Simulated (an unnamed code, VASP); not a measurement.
**PbF2: VASP beside the unnamed code**

```xyz
3
Lattice="0.0000 2.9699 3.0589 2.9699 0.0000 3.0589 2.9699 2.9699 0.0000" Properties=species:S:1:pos:R:3 pbc="T T T"
Pb    0.0000    0.0000    0.0000
F     1.4849    1.4849    1.5295
F     4.4548    4.4548    4.5884
```

Change from the starting cell: strain +0.000 along x and y, +0.030 along z, atoms carried along.

Alike in both runs: task single point; functional PBE; dispersion D3(BJ); k mesh 8 × 8 × 8; occupations gaussian, width 0.05 eV; no spin polarisation.

```csv
,VASP,unnamed code
version,VASP 6.6.1,unnamed code
potentials or method,"VASP PAW PBE potentials, release 64 (Pb_d, F)","scalar-relativistic, plane waves, PAW"
plane-wave cutoff (eV),520,420
valence electrons in the cell,28,28
```

The unnamed code gave:

| Item | Value |
| --- | --- |
| gap on the k mesh at the Fermi level (eV) | 4.36 |
| least direct gap on the mesh (eV) | 4.52 |
| pressure (GPa) | -1.2 |
| traceless stress, the component that is largest in VASP (GPa) | -1.06 |

Problem. What did VASP give for the same quantities?

Solution. gap on the k mesh at the Fermi level (eV): 4.35; least direct gap on the mesh (eV): 4.52; pressure (GPa): -1.4; traceless stress, the component that is largest in VASP (GPa): -1.06.

Spin-orbit coupling is off throughout.

Run times:

- unnamed code: 3.4 s of wall time on 1 thread (processor not recorded), started by `dft run input.yaml --threads 1 --pin off --max-ram 1228MiB --backend cpu --events-out ev --progress --plain --runs-dir out`.

Each time is that of a single run on a host shared with other jobs, which can slow it. A time includes anything else that the run computed. The unnamed code was a development build.
